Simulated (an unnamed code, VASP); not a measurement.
**Two plane-wave programs on TaPAu3**

```
Ta P Au
1.0
     6.85134    0.00000    0.00000
    -3.42567    5.93344    0.00000
     0.00000    0.00000    4.56744
Ta P Au
2 2 6
Direct
  0.33333 0.66667 0.75000
  0.66667 0.33333 0.25000
  0.00000 0.00000 0.50000
  0.00000 0.00000 0.00000
  0.19534 0.39069 0.25000
  0.80466 0.19534 0.75000
  0.80466 0.60931 0.75000
  0.19534 0.80466 0.25000
  0.60931 0.80466 0.25000
  0.39069 0.19534 0.75000
```

Alike in both runs: functional PBE; k mesh 3 × 3 × 4; occupations gaussian, width 0.1 eV; no spin polarisation.

The unnamed code relaxed the structure, and its values are those at the end. VASP's run is a single point on that final structure, the one shown.

```csv
,VASP,unnamed code
version,VASP 6.6.1,unnamed code
potentials or method,"VASP PAW PBE potentials, release 64 (Ta_pv, P, Au)","scalar-relativistic, plane waves, PAW"
plane-wave cutoff (eV),520,420
valence electrons in the cell,98,150
```

|  | VASP | unnamed code | unnamed code less VASP |
| --- | --- | --- | --- |
| gap on the k mesh at the Fermi level (eV) | none | none | - |
| pressure (GPa) | 0.0 | 0.2 | +0.23 |

A gap of «none» marks a metal or a gap that the smearing closes. VASP's potentials hold 98 valence electrons a cell and the unnamed code's 150, so a difference there can come from the potentials and not from the codes.

Neither program's run includes spin-orbit coupling.

How long it took:

|  | unnamed code | VASP |
| --- | --- | --- |
| wall time | 108 s | not given |
| run on | 1 thread | 1 core |
| processor | Arm Neoverse V1 | Intel Xeon Platinum 8488C (Sapphire Rapids) |
| launch command | `dft run input.yaml --threads 1 --pin off --max-ram 2560MiB --backend cpu --events-out ev --progress --plain --runs-dir out` | `mpirun -np 1 vasp_std > vasp.out` |

Each time is that of a single run on a shared host, so it is rough. The unnamed code's time covers its whole relaxation, of 9 steps. The unnamed code was a development build. These times show the scale of the cost.
